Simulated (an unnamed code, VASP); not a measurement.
# One calculation of Al3Cu, two programs

```
Al Cu
1.0
     4.01404    0.00000    0.00000
     0.00000    4.01404    0.00000
     0.00000    0.00000    3.55524
Al Cu
3 1
Direct
  0.00000 0.50000 0.50000
  0.50000 0.00000 0.50000
  0.50000 0.50000 0.00000
  0.00000 0.00000 0.00000
```

Alike in both runs: task single point; functional LDA; k mesh 12 × 12 × 12; occupations gaussian, width 0.15 eV; no spin polarisation.

|  | VASP | unnamed code |
| --- | --- | --- |
| version | VASP 6.6.1 | unnamed code |
| potentials or method | VASP PAW LDA potentials, release 64 (Al, Cu), cutoff 520 eV | scalar-relativistic, plane waves, PAW |
| valence electrons in the cell | 20 | 28 |

|  | VASP | unnamed code | unnamed code less VASP |
| --- | --- | --- | --- |
| gap on the k mesh at the Fermi level (eV) | none | none | - |
| pressure (GPa) | 0.6 | 0.4 | -0.21 |
| traceless stress, the component that is largest in VASP (GPa) | 6.70 | 6.69 | -0.011 |

LDA's correlation is that of Perdew and Zunger in VASP and of Perdew and Wang (1992) in the unnamed code. A gap of «none» marks a metal or a gap that the smearing closes. VASP's potentials hold 20 valence electrons a cell and the unnamed code's 28, so a difference there can come from the potentials and not from the codes.

How long it took:

|  | VASP | unnamed code |
| --- | --- | --- |
| wall time | not given | 17 s |
| run on | 1 core | 2 threads |
| processor | Intel Xeon 6975P-C | Arm Neoverse N1 |
| launch command | `mpirun -np 1 vasp_std > vasp.out` | `dft run input.yaml --threads 2 --pin off --max-ram 4096MiB --backend cpu --events-out ev --progress --plain --runs-dir out` |

Each run was timed once on a shared host, so it is rough. A run may also have computed things that aren't shown. The unnamed code was a development build. These times show the scale of the cost.
